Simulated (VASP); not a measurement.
Write the native input for VASP 6.6.1 that does the following.

```
Task                   : single point
Functional             : PBE
Potentials or basis    : VASP PAW PBE potentials, release 64 (Pr)
Cutoff                 : 520 eV
k mesh                 : 1 × 1 × 1
Occupations            : fermi-dirac, width 0.1 eV
Spin                   : no spin polarisation
Dipole correction      : no
Further INCAR settings : ALGO = Normal; EDIFF = 1e-06; NBANDS = 12
```

The structure of Pr lies in POSCAR:

```
Pr
1.0
    9.1300000000      0.0000000000      0.0000000000
    0.0000000000      9.1300000000      0.0000000000
    0.0000000000      0.0000000000      9.1300000000
Pr
1
Direct
    0.5100000000      0.5200000000      0.4900000000
```

The input as run:

INCAR

```
SYSTEM = Pr
PREC     = Accurate       ! precision mode
ENCUT    = 520            ! plane-wave cutoff, eV
EDIFF    = 1E-6           ! SCF threshold, eV
ISMEAR   = -1             ! smearing method
SIGMA    = 0.1            ! smearing width, eV
LREAL    = .False.        ! projectors in reciprocal space
LASPH    = .True.         ! aspherical terms in the spheres
NELM     = 200            ! most SCF steps
ALGO     = Normal         ! electronic algorithm
ISIF     = 2              ! what is computed and relaxed
LWAVE    = .False.        ! write WAVECAR
LCHARG   = .False.        ! write CHGCAR
GGA      = PE             ! functional
NBANDS   = 12             ! bands
GGA_COMPAT= .False.      
LMAXMIX  = 6              ! l up to which the mixer works
```

KPOINTS

```
regular mesh
0
Gamma
  1 1 1
  0 0 0
```

Potentials or basis: VASP PAW PBE potentials, release 64 (Pr).

Run with:

```sh
$ cat potpaw_PBE.64/Pr/POTCAR > POTCAR
$ mpirun -np 1 vasp_gam > vasp.out
```

Results of the run:

The gap between the frontier levels is zero (an odd number of electrons rules out a gap without spin polarisation).

Caveat: spin-orbit coupling is left out, which moves the levels of the heavy elements; semilocal functionals describe open f shells poorly, which spoils levels, moments and volumes.

Run time: 4.4 min on 1 thread of Intel(R) Xeon(R) Platinum 8375C CPU @ 2.90GHz (Ice Lake), on a shared host, peak memory 0.65 GiB.
